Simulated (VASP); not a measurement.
Runs of VASP 6.6.1 on CaF2. The structure is that of space group Fm-3m (No. 225), or close to it. The cells are those of the table. 

```csv
level,potentials or basis,cell,k mesh,cutoff (eV),grid for exact exchange (PRECFOCK),share of exact exchange,gap on the mesh (eV),pressure (GPa)
PBEsol,"VASP PAW PBE potentials, release 64 (Ca_sv, F)","a = 3.810 Å, angles 60.0°, 3 atoms",8 × 8 × 8,600,-,-,7.33,2.0
LDA,"VASP PAW LDA potentials, release 64 (Ca_sv, F)","a = 3.913 Å, angles 60.0°, 3 atoms",8 × 8 × 8,600,-,-,(a),-8.7
r2SCAN,"VASP PAW PBE potentials, release 64 (Ca_sv, F)","a = 3.888 Å, angles 60.0°, 3 atoms",8 × 8 × 8,660,-,-,7.84,-2.4
PBEsol,"VASP PAW PBE potentials, release 64 (Ca_sv, F)","a = 3.888 Å, angles 60.0°, 3 atoms",8 × 8 × 8,600,-,-,6.98,-3.2
r2SCAN,"VASP PAW PBE potentials, release 64 (Ca_sv, F)","a = 3.783 Å, angles 60.0°, 3 atoms",8 × 8 × 8,660,-,-,(b),5.5
r2SCAN,"VASP PAW PBE potentials, release 64 (Ca_sv, F)","a = 3.913 Å, angles 60.0°, 3 atoms",8 × 8 × 8,660,-,-,7.72,-3.9
PBEsol,"VASP PAW PBE potentials, release 64 (Ca_sv, F)","a = 3.783 Å, angles 60.0°, 3 atoms",8 × 8 × 8,600,-,-,7.46,4.1
LDA,"VASP PAW LDA potentials, release 64 (Ca_sv, F)","a = 3.836 Å, angles 60.0°, 3 atoms",8 × 8 × 8,600,-,-,7.02,-4.6
PBEsol,"VASP PAW PBE potentials, release 64 (Ca_sv, F)","a = 3.938 Å, angles 60.0°, 3 atoms",8 × 8 × 8,600,-,-,6.77,-5.7
LDA,"VASP PAW LDA potentials, release 64 (Ca_sv, F)","a = 3.938 Å, angles 60.0°, 3 atoms",8 × 8 × 8,600,-,-,6.58,-9.8
r2SCANh,"VASP PAW PBE potentials, release 64 (Ca_sv, F)","a = 3.862 Å, angles 60.0°, 3 atoms",4 × 4 × 4,580,Normal,0.1,8.97,-1.0
r2SCAN50,"VASP PAW PBE potentials, release 64 (Ca_sv, F)","a = 3.862 Å, angles 60.0°, 3 atoms",4 × 4 × 4,580,Normal,0.5,13.14,-2.6
```

Alike in all rows: task single point; no spin polarisation; smearing fermi-dirac 0.05 eV.

Estimate the missing entries.

(a) 6.68; (b) 8.32.

Caveats: some runs use coarse meshes; the PAW data sets were made with another functional, which shifts forces and pressure a little (at least some runs); the cell stands under tension (at least some runs); the cell stands under pressure (at least some runs).

A k mesh can miss the band edges.

Wall time of the runs with 3 atoms in the input: LDA single point (3 runs), 34 to 38 s each; PBEsol single point (4 runs), 39 to 47 s each; r2SCAN single point (3 runs), 2 to 3.5 min each; r2SCANh single point, 13 min; r2SCAN50 single point, 26 min. They ran on one MPI rank of Intel Xeon 8259CL or virtual AMD Turin. Launch command: `mpirun -np 1 vasp_std > vasp.out`. This isn't a like-for-like benchmark. The hosts were shared with other jobs.
